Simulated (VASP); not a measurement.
# ZrWSe3 in VASP: notebook

The runs below take ZrWSe3 through single point, with PBE.

Everything below comes from runs of VASP 6.6.1. Logs are shortened: lines on timing, memory, paths and dates and some standing lists are left out, and cuts for length are marked.

### 1 The cell of the first run

The typed cell holds 5 atoms: a = 7.181 Å, b = 7.181 Å, c = 4.547 Å, α = 71.54°, β = 71.54°, γ = 36.92°.

The cell was generated, and may not be a known phase.

### 2 Single point, PBE

INCAR

```
SYSTEM = ZrWSe3
ALGO     = Normal         ! electronic algorithm
EDIFF    = 1E-6           ! SCF threshold, eV
ENCUT    = 500            ! plane-wave cutoff, eV
GGA      = PE             ! functional
GGA_COMPAT= .FALSE.      
ISIF     = 2              ! what is computed and relaxed
ISMEAR   = 0              ! smearing method
LASPH    = .TRUE.         ! aspherical terms in the spheres
LCHARG   = .FALSE.        ! write CHGCAR
LREAL    = .FALSE.        ! projectors in reciprocal space
LWAVE    = .FALSE.        ! write WAVECAR
NBANDS   = 30             ! bands
NELM     = 120            ! most SCF steps
PREC     = Accurate       ! precision mode
SIGMA    = 0.15           ! smearing width, eV
```

KPOINTS

```
k-points
0
G
  3 3 3
  0 0 0
```

POSCAR

```
ZrWSe3
1.0
    0.0000000000      3.2153162681      6.4209573015
    3.2157751418      0.0000000000      6.4209573015
    3.2157751418      3.2153162681      0.0000000000
Zr W Se
1 1 3
Direct
    1.0720272755      1.0720272755     -0.0720272755
    0.6112890980      0.6112890980      0.3887109020
    0.1933293168      0.1933293168      0.3066706832
    0.6933293168      0.6933293168      0.8066706832
    0.4287515428      0.4287515428      0.5712484572
```

Potentials or basis: VASP PAW PBE potentials, release 64 (Zr_sv, W_sv, Se).

The run is started by

```console
$ cat potpaw_PBE.64/Zr_sv/POTCAR potpaw_PBE.64/W_sv/POTCAR potpaw_PBE.64/Se/POTCAR > POTCAR
$ mpirun -np 1 vasp_std > vasp.out
```

OUTCAR:

```text
SYSTEM = ZrWSe3
   EDIFF = 1E-6
   ENCUT = 500
   GGA = PE
   ISIF = 2
   ISMEAR = 0
   LASPH = .TRUE.
   LREAL = .FALSE.
   NELM = 120
   PREC = Accurate

 ion  position               nearest neighbor table
   1  0.072  0.072  0.928-   4 2.76   3 2.76   3 2.76   4 2.76   2 3.25   2 3.25   2 3.26   2 3.26

   2  0.611  0.611  0.389-   5 2.34   3 2.51   3 2.51   4 2.51   4 2.51   1 3.25   1 3.25   1 3.26
                             1 3.26
   3  0.193  0.193  0.307-   2 2.51   2 2.51   1 2.76   1 2.76
   4  0.693  0.693  0.807-   2 2.51   2 2.51   1 2.76   1 2.76
   5  0.429  0.429  0.571-   2 2.34

  LATTYP: Found a face centered orthorhombic cell.
 ALAT       =     6.4306325362
 B/A-ratio  =     1.0001427149
 C/A-ratio  =     1.9969908918

  Lattice vectors:

 A1 = (   3.2157751418,   0.0000000000,  -6.4209573015)
 A2 = (   0.0000000000,   3.2153162681,  -6.4209573015)
 A3 = (   3.2157751418,   3.2153162681,   0.0000000000)

Analysis of symmetry for initial positions (statically):
=====================================================================
 Subroutine PRICEL returns:
 Original cell was already a primitive cell.

 Routine SETGRP: Setting up the symmetry group for a
 face centered orthorhombic supercell.

 Subroutine GETGRP returns: Found  4 space group operations
 (whereof  4 operations were pure point group operations)
 out of a pool of  8 trial point group operations.

The static configuration has the point symmetry C_2v.

Analysis of symmetry for dynamics (positions and initial velocities):
=====================================================================
 Subroutine PRICEL returns:
 Original cell was already a primitive cell.

 Routine SETGRP: Setting up the symmetry group for a
 face centered orthorhombic supercell.

 Subroutine GETGRP returns: Found  4 space group operations
 (whereof  4 operations were pure point group operations)
 out of a pool of  8 trial point group operations.

The dynamic configuration has the point symmetry C_2v.

 Subroutine INISYM returns: Found  4 space group operations
 (whereof  4 operations are pure point group operations),
 and found     1 'primitive' translations

----------------------------------------------------------------------------------------

[... 79 lines left out ...]
   ENCUT  =  500.0 eV  36.75 Ry    6.06 a.u.  13.09 13.09  8.29*2*pi/ulx,y,z
   NELM   =    120;   NELMIN=  2; NELMDL= -5     # of ELM steps
   EDIFF  = 0.1E-05   stopping-criterion for ELM
   LREAL  =      F    real-space projection
   EDIFFG = 0.1E-04   stopping-criterion for IOM
   NSW    =      0    number of steps for IOM
   IBRION =     -1    ionic relax: 0-MD 1-quasi-New 2-CG
   NFREE  =      0    steps in history (QN), initial steepest desc. (CG)
   ISIF   =      2    stress and relaxation
   ISYM   =      2    0-nonsym 1-usesym 2-fastsym
   POTIM  = 0.5000    time-step for ionic-motion
   TEBEG  =    0.0;   TEEND  =   0.0 temperature during run
   PSTRESS=    0.0 pullay stress
   NELECT =      44.0000    total number of electrons
   NUPDOWN=      -1.0000    fix difference up-down
   EMIN   =  10.00;   EMAX   =-10.00  energy-range for DOS
   EFERMI =   0.00;   METHOD = LEGACY
   ISMEAR =     0;   SIGMA  =   0.15  broadening in eV -4-tet -1-fermi 0-gaus
   EFERMI_NEDOS =   21; number of points for ismear=-14 and -15
   IALGO  =     38    algorithm
   IMIX   =      4    mixing-type and parameters
     AMIX     =   0.40;   BMIX     =  1.00
     AMIX_MAG =   1.60;   BMIX_MAG =  1.00
  volume/ion in A,a.u.               =      26.56       179.21
  Fermi-wavevector in a.u.,A,eV,Ry     =   1.132868  2.140810 17.461582  1.283390
  Thomas-Fermi vector in A             =   2.269570
   LORBIT       =      0    0 simple, 1 ext, 2 COOP (PROOUT), +10 PAW based schemes
   GGA     = PE    functional components
   LHFCALC =     F    Hartree Fock is set to
   AEXX    =    0.0000 exact exchange contribution
   IVDW    =     0    specifies the selected vdW correction
   LEPSILON=     F    determine dielectric tensor
   LRPA    =     F    only Hartree local field effects (RPA)
 non-spin polarized calculation
 Gauss-broadening in eV      SIGMA  =   0.15
  energy-cutoff  :      500.00
  volume of cell :      132.78
 maximum number of plane-waves:      3411
 NGX is ok and might be reduce to    54
   NGX = 27   NGY = 27   NGZ = 17

 number of electron      43.9999997 magnetization

 Free energy of the ion-electron system (eV)
  ---------------------------------------------------
  ext. energy  EPLUGINS =         0.00000000
  ---------------------------------------------------
  free energy    TOTEN  =       -33.35451853 eV

  energy without entropy =      -33.32245582  energy(sigma->0) =      -33.33848718

 E-fermi :   5.0086     XC(G=0):  -9.3097

 val. band max:        4.8063973752   @ k =   0.3333   0.0000   0.0000
 cond. band min:       5.0100834230   @ k =   0.3333   0.0000   0.3333
 fundamental gap:      0.2036860478
 Fermi energy:         5.0085653492

 k-point     1 :       0.0000    0.0000    0.0000
  band No.  band energies     occupation
      1     -69.5086      2.00000
      2     -44.9101      2.00000
      3     -33.9270      2.00000
      4     -33.7326      2.00000
      5     -33.7326      2.00000
      6     -23.0743      2.00000
[... 253 lines left out ...]
     29       7.7076      0.00000
     30       8.2818      0.00000

------------------------ aborting loop because EDIFF is reached ----------------------------------------

  FORCE on cell =-STRESS in cart. coord.  units (eV):
  Direction    XX          YY          ZZ          XY          YZ          ZX
  --------------------------------------------------------------------------------------
  -------------------------------------------------------------------------------------
  Total        0.2736788      0.2837179      0.3575869      0.0000000      0.0000000      0.0000000
  in kB        3.3022697      3.4234041      4.3147246      0.0000000      0.0000000      0.0000000
  external PRESSURE =       3.6801328 kB  Pullay stress =       0.0000000 kB

 VOLUME and BASIS-vectors are now :
 -----------------------------------------------------------------------------
  energy-cutoff  :      500.00
  volume of cell :      132.78
      direct lattice vectors                 reciprocal lattice vectors
     0.000000000  3.215316268  6.420957301    -0.155483508  0.155505698  0.077870009
     3.215775142  0.000000000  6.420957301     0.155483508 -0.155505698  0.077870009
     3.215775142  3.215316268  0.000000000     0.155483508  0.155505698 -0.077870009

 POSITION                                       TOTAL-FORCE (eV/Angst)
 -----------------------------------------------------------------------------------
      3.21578      3.21532      0.92497         0.000000      0.000000     -0.044964
      3.21578      3.21532      7.85012         0.000000      0.000000      0.037024
      1.60789      1.60766      2.48272         0.000000      0.000000      0.027690
      4.82366      4.82297      8.90368         0.000000      0.000000      0.027690
      3.21578      3.21532      5.50599         0.000000      0.000000     -0.047439
 -----------------------------------------------------------------------------------
    total drift:                               -0.000001     -0.000001      0.000417

  FREE ENERGIE OF THE ION-ELECTRON SYSTEM (eV)
  ---------------------------------------------------
  free  energy   TOTEN  =       -33.3545185320 eV

  energy  without entropy=      -33.3224558187  energy(sigma->0) =      -33.33848718
```

stdout:

```text
POSCAR found type information on POSCAR ZrW Se
 POSCAR found :  3 types and       5 ions
 scaLAPACK will be used
 LDA part: xc-table for (Slater+PW92), standard interpolation
 POSCAR, INCAR and KPOINTS ok, starting setup
 FFT: planning ... GRIDC
 FFT: planning ... GRID_SOFT
 FFT: planning ... GRID
 WAVECAR not read
 entering main loop
```

Wall time 56 s (1 thread of Intel Xeon 8481C, shared host); peak memory 0.32 GiB.

Results:

```
Free energy            : -33.3545 eV
Pressure               : 0.4 GPa
Largest force          : 0.047 eV/Å
Band gap on the k mesh : zero (bands 22 and 23 overlap by 0.39 eV)
```

Forces on the atoms (eV/Å):
```
Zr   0.000  0.000 -0.045
W    0.000  0.000  0.037
Se   0.000  0.000  0.028
Se   0.000  0.000  0.028
Se   0.000  0.000 -0.047
```

Caveat: the k points lie up to 0.49 Å⁻¹ apart; spin-orbit coupling is left out, which moves the levels of the heavy elements.

### 3 Single point, PBE

This run uses another cell than the first one, of 27.52 Å³/atom.

INCAR

```
ALGO = Normal ; EDIFF = 1E-6
ENCUT = 500 ; GGA = PE
GGA_COMPAT = False ; ISIF = 2
ISMEAR = 0 ; LASPH = True
LCHARG = False ; LREAL = False
LWAVE = False ; NBANDS = 30
NELM = 120 ; PREC = Accurate
SIGMA = 0.15
```

KPOINTS

```
k-points
0
Gamma
  4 4 4
```

POSCAR

```
ZrWSe3
1.0
   -2.2701269870      2.2701269870      6.6762427000
    2.2701269870     -2.2701269870      6.6762427000
    2.2701269870      2.2701269870     -6.6762427000
Zr W Se
1 1 3
Direct
    0.9157791977      0.9157791977      0.0000000000
    0.4010227796      0.4010227796      0.0000000000
    0.8052515200      0.3052515200      0.5000000000
    0.3052515200      0.8052515200      0.5000000000
    0.5726960027      0.5726960027      0.0000000000
```

Potentials or basis: VASP PAW PBE potentials, release 64 (Zr_sv, W_sv, Se).

The run is started by

```console
$ cat potpaw_PBE.64/Zr_sv/POTCAR potpaw_PBE.64/W_sv/POTCAR potpaw_PBE.64/Se/POTCAR > POTCAR
$ mpirun -np 1 vasp_std > vasp.out
```

It took 2.6 min on 1 thread of Intel Xeon 8481C, shared host; peak memory 0.41 GiB.

Results (log left out):

- Free energy: -33.2711 eV
- Pressure: 0.1 GPa
- Largest force: 0.017 eV/Å
- Band gap on the k mesh: zero (bands 22 and 23 overlap by 0.23 eV)

Forces in eV/Å, atoms in the order of the input:
```
Zr   0.000  0.000 -0.010
W    0.000  0.000  0.017
Se   0.000  0.000 -0.011
Se   0.000  0.000 -0.011
Se   0.000  0.000  0.016
```

Stress tensor (GPa, compression positive):
```
-0.02  0.00  0.00
 0.00 -0.02  0.00
 0.00  0.00  0.23
```

Levels at points of the mesh, in eV from the Fermi level:
| k point | band 18 | band 19 | band 20 | band 21 | band 22 | band 23 | band 24 | band 25 | band 26 | band 27 |
| --- | --- | --- | --- | --- | --- | --- | --- | --- | --- | --- |
| (0.00, 0.00, 0.00) | -2.83 | -2.73 | -2.06 | -2.06 | 0.09 | 0.61 | 1.55 | 1.55 | 1.73 | 2.42 |
| (0.50, 0.00, 0.00) | -3.62 | -3.15 | -2.88 | -0.52 | -0.45 | -0.08 | 0.32 | 0.37 | 0.57 | 2.55 |
| (0.50, 0.50, 0.00) | -3.05 | -2.89 | -1.85 | -1.82 | -1.45 | 0.08 | 0.29 | 1.01 | 1.02 | 1.26 |
| (0.50, 0.50, 0.50) | -3.04 | -2.73 | -1.98 | -1.98 | -0.13 | 0.54 | 1.73 | 1.91 | 1.91 | 2.52 |

Caveat: the k points lie up to 0.37 Å⁻¹ apart; spin-orbit coupling is left out, which moves the levels of the heavy elements.

The gap in the log of VASP goes by the Fermi energy; the results here count the filled bands.